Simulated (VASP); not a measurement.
Here is a VASP 6.6.1 calculation.

Contents of INCAR:

```
ALGO = Normal ; EDIFF = 1E-6
ENCUT = 520 ; GGA = PE
GGA_COMPAT = False ; ISIF = 2
ISMEAR = -1 ; LASPH = True
LCHARG = False ; LREAL = False
LWAVE = False ; NBANDS = 87
NELM = 120 ; PREC = Accurate
SIGMA = 0.01
```

The input KPOINTS:

```
k-points
0
Gamma
  1 1 1
```

POSCAR

```
Si12N16O
1.0
    7.6633883300      0.0000000000      0.0000000000
   -3.8316941700      6.6366889800      0.0000000000
    0.0000000000      0.0000000000      5.8522780000
Si N O
12 16 1
Direct
    0.2303934289      0.8225559022      0.3719986065
    0.4043472748      0.2256283488      0.1221534984
    0.8264711846      0.5923888101      0.1237111956
    0.1870016873      0.4133780236      0.3680237251
    0.6006005097      0.7681360999      0.3737904708
    0.7774312796      0.1802318293      0.1426883475
    0.2264411682      0.8189541238      0.8719365971
    0.4120633278      0.2264899767      0.6224506460
    0.8238948616      0.5847768334      0.6234093633
    0.1760824900      0.4011636651      0.8672722758
    0.5836731161      0.7482023762      0.8754529629
    0.7964467885      0.1763831298      0.6259182321
    0.3434131258      0.6737676763      0.3620720729
    0.6672392806      0.3296826585      0.1283583476
    0.9668188131      0.6719413198      0.3732527383
    0.2966501641      0.9636014061      0.1202578295
    0.6723062053      0.6990321546      0.1231059821
    0.3301296651      0.2909310904      0.3736118000
    0.0381461467      0.3290842597      0.1213374521
    0.7213904165      0.0317397430      0.3813267553
    0.3308511801      0.6626563717      0.8771498429
    0.6733002264      0.3220239064      0.6247917983
    0.9646359727      0.6639389187      0.8734921303
    0.2978189946      0.9618785754      0.6235205271
    0.6537615438      0.6787584183      0.6230555017
    0.3367396594      0.2975273182      0.8704640698
    0.0498995963      0.3717254707      0.6128975370
    0.6991382394      0.0218961689      0.8910841100
   -0.1093421912      0.0437917748     -0.2104699358
```

Potentials or basis: VASP PAW PBE potentials, release 64 (Si, N, O).

Run with:

```console
$ cat potpaw_PBE.64/Si/POTCAR potpaw_PBE.64/N/POTCAR potpaw_PBE.64/O/POTCAR > POTCAR
$ mpirun -np 1 vasp_gam > vasp.out
```

(1) Predict the pressure.

(2) What does it give for the largest force?

Results:

(1) 2.7 GPa.

(2) 0.190 eV/Å.

Caveat: the k points lie up to 1.07 Å⁻¹ apart.

The PBE single point behind this (29 atoms in its input) took 55 s (wall time) on one MPI rank of Intel Xeon 6975P-C. The host was shared, so the time is rough.
